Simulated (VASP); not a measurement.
# B: single point with PBE

B, a slab with vacuum:

```
B
1.0
     2.91820    0.00000    0.00000
    -1.45910    2.52723    0.00000
     0.00000    0.00000   23.80000
B
2
Direct
  0.33333 0.66667 0.46218
  0.66667 0.33333 0.46218
```

```
Program             : VASP 6.6.1
Task                : single point
Functional          : PBE
Potentials or basis : VASP PAW PBE potentials, release 64 (B)
Cutoff              : 420 eV
k mesh              : 15 × 15 × 1
Occupations         : fermi-dirac, width 0.05 eV
Spin                : no spin polarisation
```

```
Band gap on the k mesh : zero (bands 3 and 4 overlap by 2.52 eV)
```

Levels at points of the mesh, in eV from the Fermi level:
```
           k point  band 1  band 2  band 3  band 4  band 5  band 6  band 7
(0.00, 0.00, 0.00)  -10.17   -2.37    2.00    2.00    4.74    5.37    5.62
```

It took 35 s on 1 thread of Intel Xeon 8481C (shared host), peak memory 0.23 GiB.
